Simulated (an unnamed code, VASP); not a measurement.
Sr: VASP beside the unnamed code

Contents of INCAR:

```
  PREC = Accurate
  ENCUT = 520
  EDIFF = 1E-6
  ISMEAR = 0
  SIGMA = 0.15
  LREAL = F
  LASPH = T
  NELM = 100
  ALGO = Fast
  ISIF = 2
  LWAVE = F
  LCHARG = F
  GGA = PE
  NBANDS = 17
```

Contents of KPOINTS:

```
regular mesh
0
Gamma
  15 15 8
```

The input POSCAR:

```
Sr
1.0
    4.3100002207      0.0000000000      0.0000000000
   -2.1550001104      3.7325696814      0.0000000000
    0.0000000000      0.0000000000      7.0500000000
Sr
2
Direct
    0.3333333333      0.6666666667      0.2500000000
    0.6666666667      0.3333333333      0.7500000000
```

Input for the unnamed code:

```yaml
crystal:
  lattice:
    - [4.3100002207, 0.0, 0.0]
    - [-2.1550001104, 3.7325696814, 0.0]
    - [0.0, 0.0, 7.05]
  atoms:
    - { symbol: Sr, position: [0.3333333333, 0.6666666667, 0.25] }
    - { symbol: Sr, position: [0.6666666667, 0.3333333333, 0.75] }
basis:
  ecutwfc: 420
kpoints:
  mp_grid: { grid: [15, 15, 8] }
hamiltonian:
  xc: pbe
scf:
  occupations: { method: gaussian, width: 0.15 }
output:
  forces: true
  stress: true
  eigenvalues: true
```

Alike in both runs: task single point; functional PBE; k mesh 15 × 15 × 8; occupations gaussian, width 0.15 eV; no spin polarisation.

|  | VASP | unnamed code |
| --- | --- | --- |
| version | VASP 6.6.1 | unnamed code |
| potentials or method | VASP PAW PBE potentials, release 64 (Sr_sv) | scalar-relativistic, plane waves, PAW |
| plane-wave cutoff (eV) | 520 | 420 |
| valence electrons in the cell | 20 | 20 |

|  | VASP | unnamed code | unnamed code less VASP |
| --- | --- | --- | --- |
| gap on the k mesh at the Fermi level (eV) | none | none | - |
| pressure (GPa) | -0.3 | -0.3 | 0.00 |

A gap of «none» marks a metal or a gap that the smearing closes.
